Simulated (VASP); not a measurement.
# MnCd3Sn (Pm-3m) in VASP: single point with r2SCAN

Aim: the single point of MnCd3Sn with r2SCAN.

Everything below comes from runs of VASP 6.6.1. Logs are shortened: lines on timing, memory, paths and dates and some standing lists are left out, and cuts for length are marked.

## 1. The cell of the first run

The structure is cubic, space group Pm-3m (No. 221). The conventional cell has a = 5.456 Å, b = 5.456 Å, c = 5.456 Å, α = 90.00°, β = 90.00°, γ = 90.00°. Within 3.6 Å of Sn (site symmetry m-3m) lie 6 Cd at 2.73 Å. Within 3.6 Å of Cd (site symmetry 4/mmm) lie 2 Sn at 2.73 Å. Mn (site symmetry m-3m) has 12 Cd at 3.86 Å and 8 Sn at 4.72 Å within 5.1 Å.

## 2. Single point, r2SCAN

File POSCAR:

```
MnCd3Sn
1.0
    5.4559589900      0.0000000000      0.0000000000
    0.0000000000      5.4559589900      0.0000000000
    0.0000000000      0.0000000000      5.4559589900
Sn Cd Mn
1 3 1
Direct
    0.5000000000      0.5000000000      0.5000000000
    0.0000000000      0.5000000000      0.5000000000
    0.5000000000      0.0000000000      0.5000000000
    0.5000000000      0.5000000000      0.0000000000
    0.0000000000      0.0000000000      0.0000000000
```

File INCAR.step1:

```
ALGO     = Normal         # electronic algorithm
EDIFF    = 1E-4           # SCF threshold, eV
ENCUT    = 520            # plane-wave cutoff, eV
GGA      = PE             # functional
ISMEAR   = -5             # smearing method
LASPH    = T              # aspherical terms in the spheres
LCHARG   = F              # write CHGCAR
LMAXMIX  = 4              # l up to which the mixer works
LREAL    = F              # projectors in reciprocal space
LWAVE    = T              # write WAVECAR
NBANDS   = 40             # bands
NELM     = 100            # most SCF steps
PREC     = Accurate       # precision mode
SIGMA    = 0.1            # smearing width, eV
```

File INCAR.step2:

```
ALGO     = Normal         # electronic algorithm
EDIFF    = 1E-6           # SCF threshold, eV
ENCUT    = 520            # plane-wave cutoff, eV
ISIF     = 2              # what is computed and relaxed
ISMEAR   = -1             # smearing method
ISTART   = 1            
LASPH    = T              # aspherical terms in the spheres
LCHARG   = F              # write CHGCAR
LMAXMIX  = 4              # l up to which the mixer works
LMIXTAU  = T            
LORBIT   = 11             # projections on sites
LREAL    = F              # projectors in reciprocal space
LWAVE    = F              # write WAVECAR
METAGGA  = R2SCAN         # meta-GGA
NBANDS   = 40             # bands
NELM     = 100            # most SCF steps
PREC     = Accurate       # precision mode
SIGMA    = 0.1            # smearing width, eV
```

File KPOINTS:

```
k-points
0
Gamma
  6 6 6
```

Potentials or basis: VASP PAW PBE potentials, release 64 (Sn_d, Cd, Mn_pv).

Launch:

```console
$ cat potpaw_PBE.64/Sn_d/POTCAR potpaw_PBE.64/Cd/POTCAR potpaw_PBE.64/Mn_pv/POTCAR > POTCAR
$ cp INCAR.step1 INCAR
$ mpirun -np 1 vasp_std > vasp.out
$ cp INCAR.step2 INCAR
$ mpirun -np 1 vasp_std > vasp.out
```

OUTCAR:

```text
EDIFF = 1E-6
   ENCUT = 520
   ISIF = 2
   ISMEAR = -1
   ISTART = 1
   LASPH = T
   LORBIT = 11
   LREAL = F
   METAGGA = R2SCAN
   NELM = 100
   PREC = Accurate

 ion  position               nearest neighbor table
   1  0.500  0.500  0.500-   2 2.73   3 2.73   4 2.73   4 2.73   3 2.73   2 2.73
   2  0.000  0.500  0.500-   1 2.73   1 2.73
   3  0.500  0.000  0.500-   1 2.73   1 2.73
   4  0.500  0.500  0.000-   1 2.73   1 2.73
   5  0.000  0.000  0.000-

  LATTYP: Found a simple cubic cell.
 ALAT       =     5.4559589900

  Lattice vectors:

 A1 = (   5.4559589900,   0.0000000000,   0.0000000000)
 A2 = (   0.0000000000,   5.4559589900,   0.0000000000)
 A3 = (   0.0000000000,   0.0000000000,   5.4559589900)

Analysis of symmetry for initial positions (statically):
=====================================================================
 Subroutine PRICEL returns:
 Original cell was already a primitive cell.

 Routine SETGRP: Setting up the symmetry group for a
 simple cubic supercell.

 Subroutine GETGRP returns: Found 48 space group operations
 (whereof 48 operations were pure point group operations)
 out of a pool of 48 trial point group operations.

The static configuration has the point symmetry O_h .

Analysis of symmetry for dynamics (positions and initial velocities):
=====================================================================
 Subroutine PRICEL returns:
 Original cell was already a primitive cell.

 Routine SETGRP: Setting up the symmetry group for a
 simple cubic supercell.

 Subroutine GETGRP returns: Found 48 space group operations
 (whereof 48 operations were pure point group operations)
 out of a pool of 48 trial point group operations.

The dynamic configuration has the point symmetry O_h .

 Subroutine INISYM returns: Found 48 space group operations
 (whereof 48 operations are pure point group operations),
 and found     1 'primitive' translations

----------------------------------------------------------------------------------------

                                     Primitive cell

  volume of cell :     162.4102

  direct lattice vectors                    reciprocal lattice vectors
     5.455958990  0.000000000  0.000000000     0.183285835  0.000000000  0.000000000
     0.000000000  5.455958990  0.000000000     0.000000000  0.183285835  0.000000000
     0.000000000  0.000000000  5.455958990     0.000000000  0.000000000  0.183285835

  length of vectors
     5.455958990  5.455958990  5.455958990     0.183285835  0.183285835  0.183285835

  position of ions in fractional coordinates (direct lattice)
     0.500000000  0.500000000  0.500000000
     0.000000000  0.500000000  0.500000000
     0.500000000  0.000000000  0.500000000
     0.500000000  0.500000000  0.000000000
     0.000000000  0.000000000  0.000000000

  ion indices of the primitive-cell ions
   primitive index   ion index
                 1           1
                 2           2
                 3           3
                 4           4
                 5           5

----------------------------------------------------------------------------------------

 KPOINTS: k-points

Automatic generation of k-mesh.
 Grid dimensions read from file:
 generate k-points for:    6    6    6

 Generating k-lattice:

  Cartesian coordinates                     Fractional coordinates (reciprocal lattice)
     0.030547639  0.000000000  0.000000000     0.166666667  0.000000000  0.000000000
     0.000000000  0.030547639  0.000000000     0.000000000  0.166666667  0.000000000
     0.000000000  0.000000000  0.030547639     0.000000000  0.000000000  0.166666667

  Length of vectors
     0.030547639  0.030547639  0.030547639

  Shift w.r.t. Gamma in fractional coordinates (k-lattice)
     0.000000000  0.000000000  0.000000000

 Subroutine IBZKPT returns following result:
 ===========================================

 Found     20 irreducible k-points:

 Following reciprocal coordinates:
            Coordinates               Weight
  0.000000  0.000000  0.000000      1.000000
  0.166667  0.000000  0.000000      6.000000
  0.333333  0.000000  0.000000      6.000000
  0.500000  0.000000  0.000000      3.000000
  0.166667  0.166667  0.000000     12.000000
  0.333333  0.166667  0.000000     24.000000
[... 12 lines left out ...]
  0.500000  0.500000  0.333333      6.000000
  0.500000  0.500000  0.500000      1.000000
   k-points           NKPTS =     20   k-points in BZ     NKDIM =     20   number of bands    NBANDS=     40
   number of dos      NEDOS =    301   number of ions     NIONS =      5
   total plane-waves  NPLWV =  74088
   dimension x,y,z NGX =    42 NGY =   42 NGZ =   42
   dimension x,y,z NGXF=    84 NGYF=   84 NGZF=   84
   ions per type =               1   3   1
   NGX,Y,Z   is equivalent  to a cutoff of  12.80, 12.80, 12.80 a.u.
   NGXF,Y,Z  is equivalent  to a cutoff of  25.60, 25.60, 25.60 a.u.
 SYSTEM =  unknown system
   PREC   = accura    normal or accurate (medium, high low for compatibility)
   ISTART =      1    job   : 0-new  1-cont  2-samecut
   ICHARG =      0    charge: 1-file 2-atom 10-const
   ISPIN  =      1    spin polarized calculation?
   LNONCOLLINEAR =      F non collinear calculations
   LSORBIT =      F    spin-orbit coupling
   LASPH  =      T    aspherical Exc in radial PAW
   ENCUT  =  520.0 eV  38.22 Ry    6.18 a.u.  10.14 10.14 10.14*2*pi/ulx,y,z
   NELM   =    100;   NELMIN=  2; NELMDL=  0     # of ELM steps
   EDIFF  = 0.1E-05   stopping-criterion for ELM
   LREAL  =      F    real-space projection
   EDIFFG = 0.1E-04   stopping-criterion for IOM
   NSW    =      0    number of steps for IOM
   IBRION =     -1    ionic relax: 0-MD 1-quasi-New 2-CG
   NFREE  =      0    steps in history (QN), initial steepest desc. (CG)
   ISIF   =      2    stress and relaxation
   ISYM   =      2    0-nonsym 1-usesym 2-fastsym
   POTIM  = 0.5000    time-step for ionic-motion
   TEBEG  =    0.0;   TEEND  =   0.0 temperature during run
   PSTRESS=    0.0 pullay stress
   NELECT =      63.0000    total number of electrons
   NUPDOWN=      -1.0000    fix difference up-down
   EMIN   =  10.00;   EMAX   =-10.00  energy-range for DOS
   EFERMI =   0.00;   METHOD = LEGACY
   ISMEAR =    -1;   SIGMA  =   0.10  broadening in eV -4-tet -1-fermi 0-gaus
   EFERMI_NEDOS =   21; number of points for ismear=-14 and -15
   IALGO  =     38    algorithm
   IMIX   =      4    mixing-type and parameters
     AMIX     =   0.40;   BMIX     =  1.00
     AMIX_MAG =   1.60;   BMIX_MAG =  1.00
  volume/ion in A,a.u.               =      32.48       219.20
  Fermi-wavevector in a.u.,A,eV,Ry     =   1.193944  2.256227 19.395132  1.425502
  Thomas-Fermi vector in A             =   2.329946
   LORBIT       =     11    0 simple, 1 ext, 2 COOP (PROOUT), +10 PAW based schemes
   METAGGA = R2SCAN    functional components
   LHFCALC =     F    Hartree Fock is set to
   AEXX    =    0.0000 exact exchange contribution
   IVDW    =     0    specifies the selected vdW correction
   LEPSILON=     F    determine dielectric tensor
   LRPA    =     F    only Hartree local field effects (RPA)
 non-spin polarized calculation
  energy-cutoff  :      520.00
  volume of cell :      162.41
 maximum number of plane-waves:      4416
 NGX is ok and might be reduce to    42

 number of electron      62.9999968 magnetization

 Free energy of the ion-electron system (eV)
  ---------------------------------------------------
  ext. energy  EPLUGINS =         0.00000000
  ---------------------------------------------------
  free energy    TOTEN  =       -91.19453472 eV

  energy without entropy =      -90.63707032  energy(sigma->0) =      -90.91580252

 E-fermi :   1.8698     XC(G=0):  -9.3694

 val. band max:        1.8694317349   @ k =   0.5000   0.5000   0.3333
 cond. band min:       1.8704459191   @ k =   0.3333   0.0000   0.0000
 fundamental gap:      0.0010141842
 Fermi energy:         1.8697961053

 k-point     1 :       0.0000    0.0000    0.0000
  band No.  band energies     occupation
      1     -47.2612      2.00000
      2     -47.2612      2.00000
      3     -47.2612      2.00000
      4     -20.5477      2.00000
      5     -20.5477      2.00000
      6     -20.4353      2.00000
[... 32 lines left out ...]
     39       5.7799      0.00000
     40       6.4477      0.00000

 k-point     2 :       0.1667    0.0000    0.0000
  band No.  band energies     occupation
      1     -47.2612      2.00000
      2     -47.2612      2.00000
      3     -47.2612      2.00000
      4     -20.5477      2.00000
      5     -20.5425      2.00000
      6     -20.4353      2.00000
[... 32 lines left out ...]
     39       5.9788      0.00000
     40       6.2491      0.00000

 k-point     3 :       0.3333    0.0000    0.0000
  band No.  band energies     occupation
      1     -47.2612      2.00000
      2     -47.2612      2.00000
      3     -47.2612      2.00000
      4     -20.5477      2.00000
      5     -20.5322      2.00000
      6     -20.4353      2.00000
[... 32 lines left out ...]
     39       5.3753      0.00000
     40       6.4332      0.00000

 k-point     4 :       0.5000    0.0000    0.0000
  band No.  band energies     occupation
      1     -47.2612      2.00000
      2     -47.2612      2.00000
      3     -47.2612      2.00000
      4     -20.5477      2.00000
      5     -20.5270      2.00000
      6     -20.4353      2.00000
[... 32 lines left out ...]
     39       6.7001      0.00000
     40       6.7001      0.00000
[... 600 lines left out ...]
     39       7.2535      0.00000
     40       8.1564      0.00000

 k-point    19 :       0.5000    0.5000    0.3333
  band No.  band energies     occupation
      1     -47.2612      2.00000
      2     -47.2612      2.00000
      3     -47.2612      2.00000
      4     -20.5216      2.00000
      5     -20.5164      2.00000
      6     -20.4316      2.00000
[... 32 lines left out ...]
     39       7.6812      0.00000
     40       7.7817      0.00000

 k-point    20 :       0.5000    0.5000    0.5000
  band No.  band energies     occupation
      1     -47.2612      2.00000
      2     -47.2612      2.00000
      3     -47.2612      2.00000
      4     -20.5164      2.00000
      5     -20.5164      2.00000
      6     -20.4310      2.00000
[... 32 lines left out ...]
     39       8.0228      0.00000
     40       8.0228      0.00000

------------------------ aborting loop because EDIFF is reached ----------------------------------------

  FORCE on cell =-STRESS in cart. coord.  units (eV):
  Direction    XX          YY          ZZ          XY          YZ          ZX
  --------------------------------------------------------------------------------------
  -------------------------------------------------------------------------------------
  Total       -1.3243420     -1.3243420     -1.3243420     -0.0000000      0.0000000     -0.0000000
  in kB      -13.0646399    -13.0646399    -13.0646399     -0.0000000      0.0000000     -0.0000000
  external PRESSURE =     -13.0646399 kB  Pullay stress =       0.0000000 kB

 VOLUME and BASIS-vectors are now :
 -----------------------------------------------------------------------------
  energy-cutoff  :      520.00
  volume of cell :      162.41
      direct lattice vectors                 reciprocal lattice vectors
     5.455958990  0.000000000  0.000000000     0.183285835  0.000000000  0.000000000
     0.000000000  5.455958990  0.000000000     0.000000000  0.183285835  0.000000000
     0.000000000  0.000000000  5.455958990     0.000000000  0.000000000  0.183285835

 POSITION                                       TOTAL-FORCE (eV/Angst)
 -----------------------------------------------------------------------------------
      2.72798      2.72798      2.72798         0.000000      0.000000      0.000000
      0.00000      2.72798      2.72798         0.000000      0.000000      0.000000
      2.72798      0.00000      2.72798         0.000000      0.000000      0.000000
      2.72798      2.72798      0.00000         0.000000      0.000000      0.000000
      0.00000      0.00000      0.00000         0.000000      0.000000      0.000000
 -----------------------------------------------------------------------------------
    total drift:                                0.000000     -0.000000     -0.000000

  FREE ENERGIE OF THE ION-ELECTRON SYSTEM (eV)
  ---------------------------------------------------
  free  energy   TOTEN  =       -91.1945347235 eV

  energy  without entropy=      -90.6370703221  energy(sigma->0) =      -90.91580252

 total charge

# of ion       s       p       d       tot
------------------------------------------
    1        1.155   1.354   9.979  12.489
    2        0.572   0.212   9.512  10.297
    3        0.572   0.212   9.512  10.297
    4        0.572   0.212   9.512  10.297
    5        0.283   6.001   5.078  11.362
--------------------------------------------------
tot          3.155   7.993  43.594  54.743
```

Run time: 7.7 min. Hardware: 1 thread of Intel Xeon Platinum 8488C (Sapphire Rapids), shared host; peak memory 0.36 GiB.

What came out:

```yaml
Free_energy: -91.1945 eV
Pressure: -1.3 GPa
Band_gap_on_the_k_mesh: zero (an odd number of electrons rules out a gap without spin polarisation)
Valence_electrons_inside_the_program's_atomic_spheres: Sn 12.49; Cd 10.30; Mn 11.36
```

Caveat: the PAW data sets were made with another functional, which shifts forces and pressure a little; spin-orbit coupling is left out, which moves the levels of the heavy elements; the run has no spin polarisation. Spin polarisation is off, so any magnetic state and its effect on volume and gap are missing.
